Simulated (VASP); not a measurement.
Input of a VASP 6.6.1 run:

The input INCAR:

```
  PREC = Accurate
  ENCUT = 400
  EDIFF = 1E-6
  ISMEAR = -1
  SIGMA = 0.01
  LREAL = Auto
  LASPH = True
  NELM = 120
  ALGO = Normal
  ISIF = 2
  LWAVE = False
  LCHARG = True
  GGA = PE
  LELF = True
  LVHAR = True
  NELECT = 290.0
  NBANDS = 166
  GGA_COMPAT = False
```

The input KPOINTS:

```
Automatic mesh
0
Gamma
  2 2 2
  0.5 0.5 0.5
```

Contents of POSCAR:

```
Ga16As16H
1.0
   -5.6649742041      5.6649742041     -5.6649742041
    5.6649742041      5.6649742041      5.6649742041
    5.6649742041     -5.6649742041     -5.6649742041
Ga As H
16 16 1
Direct
    0.0038062346      0.0002902719     -0.0040121085
    0.0010820852      0.2510023862      0.7507644645
   -0.0037736397      0.4965256884      0.4922016063
   -0.0010679316      0.7499241258      0.2496671128
    0.2497942383      0.0035867096      0.7457595761
    0.2464598668      0.2460640684      0.4921053861
    0.2612548453      0.5112049233      0.2576867682
    0.2517536027      0.7499650271     -0.0037132233
    0.5000027223     -0.0113266562      0.4963393135
    0.5000132558      0.2488940145      0.2496083081
    0.5000203666      0.5020569227     -0.0037474972
    0.5000441004      0.7499447504      0.8204419649
    0.7483416621     -0.0017110981      0.2446221471
    0.7502152773      0.2537969361     -0.0040293040
    0.7535945002      0.4996210140      0.7456735665
    0.7387547825      0.7499545290      0.4964332901
   -0.0019899078     -0.0016708689      0.7437266368
   -0.0001723154      0.2498043277      0.4995653388
    0.0019914473      0.5003207915      0.2457144400
    0.0002462526      0.7499872336     -0.0002549526
    0.2516220233     -0.0004813058      0.4953211790
    0.2504119744      0.2519574605      0.2457219507
    0.2502377651      0.5002565506     -0.0001011993
    0.2376530698      0.7500380574      0.7423538205
    0.5000247875     -0.0003165375      0.2495428489
    0.5000070473      0.2504547954     -0.0002483770
    0.5000274385      0.4875005054      0.7421647970
    0.5000075985      0.7499655819      0.5233727641
    0.7624160070      0.0124279572      0.0047642016
    0.7483865364      0.2478918361      0.7437063742
    0.7496087125      0.5015615106      0.4953226131
    0.7497955671      0.7500470978      0.2496750565
    0.4999756901      0.7496734499     -0.0084243913
```

Potentials or basis: VASP PAW PBE potentials, release 64 (Ga_d, As, H).

Launch:

```console
$ cat potpaw_PBE.64/Ga_d/POTCAR potpaw_PBE.64/As/POTCAR potpaw_PBE.64/H/POTCAR > POTCAR
$ mpirun -np 1 vasp_std > vasp.out
```

**Question.** What does it give for the largest force?

**Answer.** 0.131 eV/Å.

Forces in eV/Å, atoms in the order of the input:
```
Ga   0.004 -0.010  0.009
Ga   0.017  0.012 -0.016
Ga   0.003  0.008 -0.010
Ga   0.017 -0.016  0.012
Ga  -0.009 -0.004 -0.008
Ga   0.010  0.008 -0.004
Ga  -0.012  0.016  0.012
Ga   0.032 -0.032  0.022
Ga  -0.016  0.013  0.013
Ga  -0.012 -0.017 -0.017
Ga  -0.022 -0.034 -0.033
Ga  -0.015  0.016  0.017
Ga   0.032  0.021 -0.031
Ga  -0.009 -0.009 -0.004
Ga   0.010 -0.004  0.009
Ga  -0.012  0.012  0.017
As  -0.005 -0.023  0.004
As  -0.009  0.007  0.009
As  -0.004  0.005 -0.023
As  -0.010  0.010  0.004
As  -0.003  0.003 -0.022
As   0.022  0.004  0.003
As   0.004 -0.036 -0.003
As  -0.022  0.021  0.081
As   0.033 -0.003 -0.006
As  -0.002  0.008  0.007
As  -0.084  0.022  0.021
As   0.076 -0.075 -0.075
As  -0.023  0.080  0.022
As  -0.003 -0.021  0.003
As   0.022  0.003  0.003
As   0.005 -0.001 -0.035
H   -0.014  0.017  0.016
```

Caveat: the cell carries a net charge on a neutralising background, which shifts energy and pressure.

The PBE single point behind this (33 atoms in its input) took 17 min of wall time on one MPI rank of Intel Xeon 8259CL. The host was shared, so the time is rough.
